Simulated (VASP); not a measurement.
Set up this calculation in VASP 6.6.1, as the native input.

```
Task                               : relaxation of the atoms
Functional                         : HSE06
Potentials or basis                : VASP PAW PBE potentials, release 64 (Ga_d, As)
Cutoff                             : 450 eV
k mesh                             : 2 × 2 × 2
Occupations                        : fermi-dirac, width 0.1 eV
Spin                               : no spin polarisation
Dipole correction                  : no
Grid for exact exchange (PRECFOCK) : Normal
Further INCAR settings             : ALGO = Normal; EDIFF = 1e-07; IBRION = 2; EDIFFG = -0.005; NSW = 28
Share of exact exchange            : 0.25
Screening parameter                : 0.2079 1/Å
```

Crystal: GaAs.

```
Ga As
1.0
     0.00000    2.82700    2.82700
     2.82700    0.00000    2.82700
     2.82700    2.82700    0.00000
Ga As
1 1
Cartesian
  0.0000 0.0000 0.0000
  1.4418 1.4418 1.4418
```

These files were run (other wordings do the same):

POSCAR

```
GaAs
1.0
    0.0000000000      2.8270000000      2.8270000000
    2.8270000000      0.0000000000      2.8270000000
    2.8270000000      2.8270000000      0.0000000000
Ga As
1 1
Direct
    0.0000000000      0.0000000000      0.0000000000
    0.2550000000      0.2550000000      0.2550000000
```

INCAR.step1

```
SYSTEM = GaAs
PREC = Accurate
ENCUT = 450
EDIFF = 1E-5
ISMEAR = -1
SIGMA = 0.1
LREAL = .FALSE.
LASPH = .TRUE.
NELM = 120
ALGO = Normal
LWAVE = .TRUE.
LCHARG = .FALSE.
GGA = PE
NBANDS = 16
GGA_COMPAT = .FALSE.
IBRION = 2
EDIFFG = -0.01
NELMIN = 4
NSW = 100
```

INCAR.step2

```
SYSTEM = GaAs
PREC = Accurate
ENCUT = 450
EDIFF = 1E-7
ISMEAR = -1
SIGMA = 0.1
LREAL = .FALSE.
LASPH = .TRUE.
NELM = 120
ALGO = Normal
ISIF = 2
LWAVE = .FALSE.
LCHARG = .FALSE.
GGA = PE
LHFCALC = .TRUE.
HFSCREEN = 0.2079
PRECFOCK = Normal
IBRION = 2
NSW = 28
EDIFFG = -0.005
ISTART = 1
GGA_COMPAT = .FALSE.
NELMIN = 4
```

KPOINTS

```
regular mesh
0
G
  2 2 2
  0 0 0
```

Potentials or basis: VASP PAW PBE potentials, release 64 (Ga_d, As).

Run with:

```bash
$ cat potpaw_PBE.64/Ga_d/POTCAR potpaw_PBE.64/As/POTCAR > POTCAR
$ cp INCAR.step1 INCAR
$ mpirun -np 1 vasp_std > vasp.out
$ cp INCAR.step2 INCAR
$ mpirun -np 1 vasp_std > vasp.out
```

It gave:

```
Energy gained by relaxing : 6.1 meV/atom
Ionic steps               : 3
Pressure after relaxing   : 6.4 GPa
Band gap on the k mesh    : 1.84 eV
```

Caveat: the k points lie up to 0.96 Å⁻¹ apart, too coarse for converged energies, forces and pressures; the PAW data sets were made with another functional, which shifts forces and pressure a little.

Wall time 2.4 min on 1 thread of Intel Xeon 8481C, with other jobs on the host, peak memory 0.28 GiB.
